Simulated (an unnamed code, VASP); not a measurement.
# One calculation of Co, two programs

```
Co
1.0
     2.31368    0.00000    0.00000
     0.00000    2.31368    0.00000
     0.00000    0.00000    2.31368
Co
1
Cartesian
  0.0000 0.0000 0.0000
```

Alike in both runs: task single point; functional LDA; k mesh 16 × 16 × 16; occupations fermi-dirac, width 0.05 eV; collinear spin.

```csv
,VASP,unnamed code
version,VASP 6.6.1,unnamed code
potentials or method,"VASP PAW LDA potentials, release 64 (Co_sv)","plane waves (420 eV) with PAW, scalar-relativistic"
plane-wave cutoff (eV),690,420
valence electrons in the cell,17,17
```

```csv
,VASP,unnamed code,unnamed code less VASP
pressure (GPa),-13.1,-11.4,+1.62
net moment per atom (μB),1.65,1.70,+0.059
size of the moment on the site where the two differ most (μB),1.62,1.70,+0.075
```

The unnamed code warns that its potentials were made for another functional, while VASP's fit it. LDA's correlation is that of Perdew and Zunger in VASP and of Perdew and Wang (1992) in the unnamed code. Site moments also hang on the region over which each program counts them.

Time and hardware:

|  | VASP | unnamed code |
| --- | --- | --- |
| wall time | not given | 2.9 s |
| run on | 1 core | 2 threads |
| processor | Intel Xeon 6975P-C (Granite Rapids) | Arm Neoverse V2 |
| launch command | `mpirun -np 1 vasp_std > vasp.out` | not recorded |

Each run was timed once on a shared host, so it is rough. A run may also have computed things that aren't shown. The unnamed code was a development build.
